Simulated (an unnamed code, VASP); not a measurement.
**TiNi: VASP beside the unnamed code**

```
CELL_PARAMETERS angstrom
4.08604 0.00000 0.00000
0.00000 2.85620 0.00000
0.00000 0.00000 4.58676
ATOMIC_POSITIONS crystal
Ni 0.75000 0.00000 0.82097
Ni 0.25000 0.00000 0.17903
Ti 0.75000 0.50000 0.27441
Ti 0.25000 0.50000 0.72559
```

Alike in both runs: functional LDA; k mesh 7 × 9 × 6; occupations fermi-dirac, width 0.05 eV; collinear spin.

|  | VASP | unnamed code |
| --- | --- | --- |
| version | VASP 6.6.1 | unnamed code |
| potentials or method | VASP PAW LDA potentials, release 64 (Ni, Ti_sv), cutoff 550 eV | all-electron LAPW, scalar-relativistic |
| task | single point | band structure |

|  | VASP | unnamed code | unnamed code less VASP |
| --- | --- | --- | --- |
| gap on the k mesh at the Fermi level (eV) | none | none | - |
| pressure (GPa) | -8.4 | -8.5 | -0.13 |
| traceless stress, the component that is largest in VASP (GPa) | -0.31 | -0.33 | -0.016 |
| rms of the force components (eV/Å) | 0.040 | 0.043 | +0.0037 |
| net moment per atom (μB) | 0.00 | 0.00 | 0.000 |

LDA's correlation is that of Perdew and Zunger in VASP and of Perdew and Wang (1992) in the unnamed code. Atom by atom the forces differ by 0.007 eV/Å (rms over components). A gap of «none» marks a metal or a gap that the smearing closes. The unnamed code ran all-electron here, and VASP with PAW potentials.

Cost of the runs:

|  | VASP | unnamed code |
| --- | --- | --- |
| wall time | not given | 26 s |
| run on | 4 cores (one MPI rank each) | 4 threads |
| processor | AMD EPYC 7R13 (Zen 3) | Intel Xeon 6975P-C (Granite Rapids) |
| launch command | `mpirun -np 4 vasp_std > vasp.out` | `dft run input.yaml --threads 4 --pin off --max-ram 12288MiB --backend cpu --events-out ev --progress --plain --runs-dir out` |

Each run was timed once on a shared host, so it is rough. A run may also have computed things that aren't shown. The unnamed code was a development build.
